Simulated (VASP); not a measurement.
# Ga4Sb3As (Pmm2) in VASP: a series of runs

Runs on Ga4Sb3As. Level: PBE. Tasks: single point, relaxation of cell and atoms.

Everything below comes from runs of VASP 6.6.1. Logs are shortened: lines on timing, memory, paths and dates and some standing lists are left out, and cuts for length are marked.

**1. The cell of the first run**

The structure is orthorhombic, space group Pmm2 (No. 25). The conventional cell has a = 4.053 Å, b = 8.107 Å, c = 5.732 Å, α = 90.00°, β = 90.00°, γ = 90.00°. Within 3.3 Å of Ga (site symmetry m) lie 3 Sb at 2.48 Å and 1 As at 2.48 Å. Within 3.3 Å of Ga (site symmetry mm2) lie 4 Sb at 2.48 Å. Within 3.3 Å of Ga (site symmetry mm2) lie 2 As at 2.48 Å and 2 Sb at 2.48 Å. Within 3.3 Å of Sb (site symmetry m) lie 4 Ga at 2.48 Å. Sb (site symmetry mm2) has 4 Ga at 2.48 Å within 3.3 Å. As (site symmetry mm2) has 4 Ga at 2.48 Å within 3.3 Å.

**2. Single point, PBE**

The input, INCAR:

```
SYSTEM = Ga4Sb3As
PREC     = Accurate       ! precision mode
ENCUT    = 520            ! plane-wave cutoff, eV
EDIFF    = 1E-6           ! SCF threshold, eV
ISMEAR   = 0              ! smearing method
SIGMA    = 0.1            ! smearing width, eV
LREAL    = .False.        ! projectors in reciprocal space
LASPH    = .True.         ! aspherical terms in the spheres
NELM     = 100            ! most SCF steps
ALGO     = Normal         ! electronic algorithm
ISIF     = 2              ! what is computed and relaxed
LWAVE    = .False.        ! write WAVECAR
LCHARG   = .False.        ! write CHGCAR
GGA      = PE             ! functional
NBANDS   = 46             ! bands
```

The input, KPOINTS:

```
Automatic mesh
0
Gamma
  4 2 4
  0 0 0
```

The input, POSCAR:

```
Ga4Sb3As
1.0
    4.0533096200      0.0000000000      0.0000000000
    0.0000000000      8.1066192500      0.0000000000
    0.0000000000      0.0000000000      5.7322454400
Ga Sb As
4 3 1
Direct
    0.0000000000      0.7500000000      0.0000000000
    0.5000000000      0.5000000000      0.5000000000
    0.0000000000      0.2500000000      0.0000000000
    0.5000000000      0.0000000000      0.5000000000
    0.5000000000      0.7500000000      0.7500000000
    0.0000000000      0.5000000000      0.2500000000
    0.5000000000      0.2500000000      0.7500000000
    0.0000000000      0.0000000000      0.2500000000
```

Potentials or basis: VASP PAW PBE potentials, release 64 (Ga_d, Sb, As).

The run is started by

```sh
$ cat potpaw_PBE.64/Ga_d/POTCAR potpaw_PBE.64/Sb/POTCAR potpaw_PBE.64/As/POTCAR > POTCAR
$ mpirun -np 1 vasp_std > vasp.out
```

OUTCAR:

```text
SYSTEM = Ga4Sb3As
   PREC = Accurate
   ENCUT = 520
   EDIFF = 1E-6
   ISMEAR = 0
   LREAL = .False.
   LASPH = .True.
   NELM = 100
   ISIF = 2
   GGA = PE

 ion  position               nearest neighbor table
   1  0.000  0.750  0.000-   5 2.48   5 2.48   8 2.48   6 2.48
   2  0.500  0.500  0.500-   6 2.48   6 2.48   7 2.48   5 2.48
   3  0.000  0.250  0.000-   7 2.48   7 2.48   8 2.48   6 2.48
   4  0.500  0.000  0.500-   8 2.48   8 2.48   5 2.48   7 2.48
   5  0.500  0.750  0.750-   1 2.48   1 2.48   4 2.48   2 2.48
   6  0.000  0.500  0.250-   2 2.48   2 2.48   3 2.48   1 2.48
   7  0.500  0.250  0.750-   3 2.48   3 2.48   4 2.48   2 2.48
   8  0.000  0.000  0.250-   4 2.48   4 2.48   1 2.48   3 2.48

  LATTYP: Found a simple orthorhombic cell.
 ALAT       =     4.0533096200
 B/A-ratio  =     1.4142135631
 C/A-ratio  =     2.0000000025

  Lattice vectors:

 A1 = (  -4.0533096200,   0.0000000000,   0.0000000000)
 A2 = (   0.0000000000,   0.0000000000,   5.7322454400)
 A3 = (   0.0000000000,   8.1066192500,   0.0000000000)

Analysis of symmetry for initial positions (statically):
=====================================================================
 Subroutine PRICEL returns:
 Original cell was already a primitive cell.

 Routine SETGRP: Setting up the symmetry group for a
 simple orthorhombic supercell.

 Subroutine GETGRP returns: Found  4 space group operations
 (whereof  4 operations were pure point group operations)
 out of a pool of  8 trial point group operations.

The static configuration has the point symmetry C_2v.

Analysis of symmetry for dynamics (positions and initial velocities):
=====================================================================
 Subroutine PRICEL returns:
 Original cell was already a primitive cell.

 Routine SETGRP: Setting up the symmetry group for a
 simple orthorhombic supercell.

 Subroutine GETGRP returns: Found  4 space group operations
 (whereof  4 operations were pure point group operations)
 out of a pool of  8 trial point group operations.

The dynamic configuration has the point symmetry C_2v.

 Subroutine INISYM returns: Found  4 space group operations
 (whereof  4 operations are pure point group operations),
 and found     1 'primitive' translations

----------------------------------------------------------------------------------------

                                     Primitive cell

  volume of cell :     188.3538

  direct lattice vectors                    reciprocal lattice vectors
     4.053309620  0.000000000  0.000000000     0.246711970  0.000000000  0.000000000
     0.000000000  8.106619250  0.000000000     0.000000000  0.123355985  0.000000000
     0.000000000  0.000000000  5.732245440     0.000000000  0.000000000  0.174451707

  length of vectors
     4.053309620  8.106619250  5.732245440     0.246711970  0.123355985  0.174451707

  position of ions in fractional coordinates (direct lattice)
     0.000000000  0.750000000  0.000000000
     0.500000000  0.500000000  0.500000000
     0.000000000  0.250000000  0.000000000
     0.500000000  0.000000000  0.500000000
     0.500000000  0.750000000  0.750000000
     0.000000000  0.500000000  0.250000000
     0.500000000  0.250000000  0.750000000
     0.000000000  0.000000000  0.250000000

  ion indices of the primitive-cell ions
   primitive index   ion index
                 1           1
                 2           2
                 3           3
                 4           4
                 5           5
                 6           6
                 7           7
                 8           8

----------------------------------------------------------------------------------------

 KPOINTS: Automatic mesh

Automatic generation of k-mesh.
 Grid dimensions read from file:
 generate k-points for:    4    2    4

 Generating k-lattice:

  Cartesian coordinates                     Fractional coordinates (reciprocal lattice)
     0.061677992  0.000000000  0.000000000     0.250000000  0.000000000  0.000000000
[... 46 lines left out ...]
   LRPA    =     F    only Hartree local field effects (RPA)
 non-spin polarized calculation
 Gauss-broadening in eV      SIGMA  =   0.10
  energy-cutoff  :      520.00
  volume of cell :      188.35
 maximum number of plane-waves:      5120
   NGX = 15   NGY = 31   NGZ = 21

 number of electron      72.0000081 magnetization

 Free energy of the ion-electron system (eV)
  ---------------------------------------------------
  ext. energy  EPLUGINS =         0.00000000
  ---------------------------------------------------
  free energy    TOTEN  =       -28.23787580 eV

  energy without entropy =      -28.23787046  energy(sigma->0) =      -28.23787313

 E-fermi :   6.5065     XC(G=0):  -9.8225

 val. band max:        6.2456000969   @ k =   0.0000   0.0000   0.0000
 cond. band min:       6.7627615690   @ k =   0.0000   0.0000   0.5000
 fundamental gap:      0.5171614722
 Fermi energy:         6.5064789415

 k-point     1 :       0.0000    0.0000    0.0000
  band No.  band energies     occupation
      1      -9.2687      2.00000
      2      -9.2443      2.00000
      3      -9.2012      2.00000
      4      -9.1754      2.00000
      5      -9.1644      2.00000
      6      -9.1495      2.00000
[... 38 lines left out ...]
     45      11.1209      0.00000
     46      11.3861      0.00000

 k-point     2 :       0.2500    0.0000    0.0000
  band No.  band energies     occupation
      1      -9.2689      2.00000
      2      -9.2533      2.00000
      3      -9.2197      2.00000
      4      -9.1650      2.00000
      5      -9.1569      2.00000
      6      -9.1516      2.00000
[... 38 lines left out ...]
     45      10.4474      0.00000
     46      11.2745      0.00000

 k-point     3 :       0.5000    0.0000    0.0000
  band No.  band energies     occupation
      1      -9.2764      2.00000
      2      -9.2633      2.00000
      3      -9.2272      2.00000
      4      -9.1614      2.00000
      5      -9.1602      2.00000
      6      -9.1537      2.00000
[... 724 lines left out ...]
     45      11.4103      0.00000
     46      11.4197      0.00000

 k-point    18 :       0.5000    0.5000    0.5000
  band No.  band energies     occupation
      1      -9.2716      2.00000
      2      -9.2517      2.00000
      3      -9.2288      2.00000
      4      -9.1684      2.00000
      5      -9.1599      2.00000
      6      -9.1597      2.00000
[... 38 lines left out ...]
     45      12.0155      0.00000
     46      12.0520      0.00000

------------------------ aborting loop because EDIFF is reached ----------------------------------------

  FORCE on cell =-STRESS in cart. coord.  units (eV):
  Direction    XX          YY          ZZ          XY          YZ          ZX
  --------------------------------------------------------------------------------------
  -------------------------------------------------------------------------------------
  Total       17.9849491     17.9088200     16.3161593      0.0000000      0.0000000      0.0000000
  in kB      152.9838064    152.3362361    138.7887249      0.0000000      0.0000000      0.0000000
  external PRESSURE =     148.0362558 kB  Pullay stress =       0.0000000 kB

 VOLUME and BASIS-vectors are now :
 -----------------------------------------------------------------------------
  energy-cutoff  :      520.00
  volume of cell :      188.35
      direct lattice vectors                 reciprocal lattice vectors
     4.053309620  0.000000000  0.000000000     0.246711970  0.000000000  0.000000000
     0.000000000  8.106619250  0.000000000     0.000000000  0.123355985  0.000000000
     0.000000000  0.000000000  5.732245440     0.000000000  0.000000000  0.174451707

 POSITION                                       TOTAL-FORCE (eV/Angst)
 -----------------------------------------------------------------------------------
      0.00000      6.07996      0.00000         0.000000      1.167632      0.765997
      2.02665      4.05331      2.86612         0.000000      0.000000      0.019451
      0.00000      2.02665      0.00000         0.000000     -1.167632      0.765997
      2.02665      0.00000      2.86612         0.000000      0.000000     -1.570927
      2.02665      6.07996      4.29918        -0.000000      0.110974     -0.002593
      0.00000      4.05331      1.43306         0.000000      0.000000      0.087661
      2.02665      2.02665      4.29918        -0.000000     -0.110974     -0.002593
      0.00000      0.00000      1.43306         0.000000      0.000000     -0.062993
 -----------------------------------------------------------------------------------
    total drift:                                0.000000      0.000000     -0.000147

  FREE ENERGIE OF THE ION-ELECTRON SYSTEM (eV)
  ---------------------------------------------------
  free  energy   TOTEN  =       -28.2378757968 eV

  energy  without entropy=      -28.2378704602  energy(sigma->0) =      -28.23787313
```

It took 4.6 min on 1 thread of Intel Xeon 8259CL, shared host; peak memory 0.37 GiB.

Results:

| Item | Value |
| --- | --- |
| Free energy | -28.2379 eV |
| Pressure | 14.8 GPa |
| Largest force | 1.571 eV/Å |
| Band gap on the k mesh | 0.52 eV (least direct gap 0.78 eV) |

Forces on the atoms (eV/Å):
```
Ga   0.000  1.168  0.766
Ga   0.000  0.000  0.019
Ga   0.000 -1.168  0.766
Ga   0.000  0.000 -1.571
Sb   0.000  0.111 -0.003
Sb   0.000  0.000  0.088
Sb   0.000 -0.111 -0.003
As   0.000  0.000 -0.063
```

Levels at points of the mesh, in eV from the valence-band top:
| k point | band 34 | band 35 | band 36 | band 37 | band 38 | band 39 |
| --- | --- | --- | --- | --- | --- | --- |
| (0.00, 0.00, 0.00) | -0.04 | -0.02 | 0.00 | 0.78 | 0.87 | 1.31 |
| (0.50, 0.00, 0.00) | -3.14 | -1.58 | -1.44 | 0.73 | 0.85 | 0.86 |
| (0.00, 0.50, 0.00) | -1.68 | -0.49 | -0.24 | 1.31 | 1.34 | 2.17 |
| (0.50, 0.50, 0.00) | -2.95 | -2.95 | -2.93 | 1.83 | 1.98 | 2.12 |
| (0.00, 0.00, 0.50) | -1.47 | -1.36 | -1.33 | 0.52 | 1.10 | 1.19 |
| (0.50, 0.00, 0.50) | -1.47 | -1.37 | -1.33 | 0.57 | 1.10 | 3.78 |
| (0.00, 0.50, 0.50) | -1.78 | -1.73 | -1.70 | 1.73 | 1.99 | 2.11 |
| (0.50, 0.50, 0.50) | -2.36 | -2.33 | -2.31 | 2.50 | 2.63 | 2.93 |

Caveat: the cell stands under pressure; semilocal functionals underestimate gaps, and a narrow one can read as zero; spin-orbit coupling is left out, which moves the levels of the heavy elements; forces of over 1 eV/Å act on the atoms, so gaps and moduli don't describe the material at rest. A k mesh can miss the band edges.

(Continued in part 2 of 2.)
